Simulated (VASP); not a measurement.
Input of a VASP 6.6.1 run:

Contents of INCAR:

```
SYSTEM = MgS
  PREC = Accurate
  ENCUT = 520
  EDIFF = 1E-8
  ISMEAR = -1
  SIGMA = 0.01
  LREAL = .False.
  LASPH = .True.
  NELM = 120
  ALGO = Normal
  ISIF = 2
  LWAVE = .False.
  LCHARG = .False.
  LEFG = .True.
  NBANDS = 11
  GGA_COMPAT = .False.
```

Contents of KPOINTS:

```
Automatic mesh
0
Gamma
  8 8 8
  0 0 0
```

The input POSCAR:

```
MgS
1.0
    0.0000000000      2.5496170000      2.6016500000
    2.5496170000      0.0000000000      2.6016500000
    2.5496170000      2.5496170000      0.0000000000
Mg S
1 1
Direct
    0.0000000000      0.0000000000      0.0000000000
    0.5000000000      0.5000000000      0.5000000000
```

Potentials or basis: VASP PAW LDA potentials, release 64 (Mg, S).

Launch:

```sh
$ cat potpaw_LDA.64/Mg/POTCAR potpaw_LDA.64/S/POTCAR > POTCAR
$ mpirun -np 1 vasp_std > vasp.out
```

(1) Estimate the pressure.

(2) Estimate the band gap on the k mesh.

Answers

(1) -0.7 GPa.

(2) 2.55 eV (least direct gap 3.76 eV).

Caveat: the cell differs from its parent crystal (equal xx and yy strain of -2 %); without QUAD_EFG the Cq values of the log hold for a quadrupole moment of 1 mb, not for the nuclei.

Cost: the VASP run behind this (2 atoms in its input) took 15 s on one MPI rank of Intel Xeon (Emerald Rapids). The host was shared with other jobs.
